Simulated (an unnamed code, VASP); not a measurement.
## Si2Ge in VASP and in the unnamed code

```
Si Ge
1.0
     3.92786    0.00000    0.00000
    -1.96393    3.40163    0.00000
     0.00000    0.00000    9.61935
Si Ge
4 2
Direct
  0.00000 0.00000 0.37746
  0.33333 0.66667 0.03946
  0.00000 0.00000 0.62254
  0.66667 0.33333 0.96054
  0.66667 0.33333 0.70805
  0.33333 0.66667 0.29195
```

Alike in both runs: task relaxation of cell and atoms; functional PBE; k mesh 12 × 12 × 4; occupations gaussian, width 0.02 eV; no spin polarisation.

|  | VASP | unnamed code |
| --- | --- | --- |
| version | VASP 6.6.1 | unnamed code |
| potentials or method | VASP PAW PBE potentials, release 64 (Si, Ge_d) | scalar-relativistic, plane waves, PAW |
| plane-wave cutoff (eV) | 500 | 420 |
| valence electrons in the cell | 44 | 44 |

VASP gave:

| Item | Value |
| --- | --- |
| gap on the k mesh at the Fermi level, each at its own relaxed structure (eV) | 0.59 |
| relaxed volume (Å³/atom) | 21.38 |
| relaxed length of the cell vector where the two differ most in proportion (Å) | 3.925 |

Problem. Estimate the unnamed code's values.

Solution. gap on the k mesh at the Fermi level, each at its own relaxed structure (eV): 0.59; relaxed volume (Å³/atom): 21.42; relaxed length of the cell vector where the two differ most in proportion (Å): 3.928.

Run times:

|  | VASP | unnamed code |
| --- | --- | --- |
| wall time | not given | 15 s |
| run on | 1 core | 1 thread |
| processor | virtual AMD Turin | Intel Xeon 6975P-C (Granite Rapids) |
| launch command | `mpirun -np 1 vasp_std > vasp.out` | `dft run input.yaml --threads 1 --pin off --max-ram 2560MiB --backend cpu --events-out ev --progress --plain --runs-dir out` |

Each time is that of a single run on a host shared with other jobs, which can slow it. The unnamed code's time covers its whole relaxation, of 2 steps. The unnamed code was a development build.
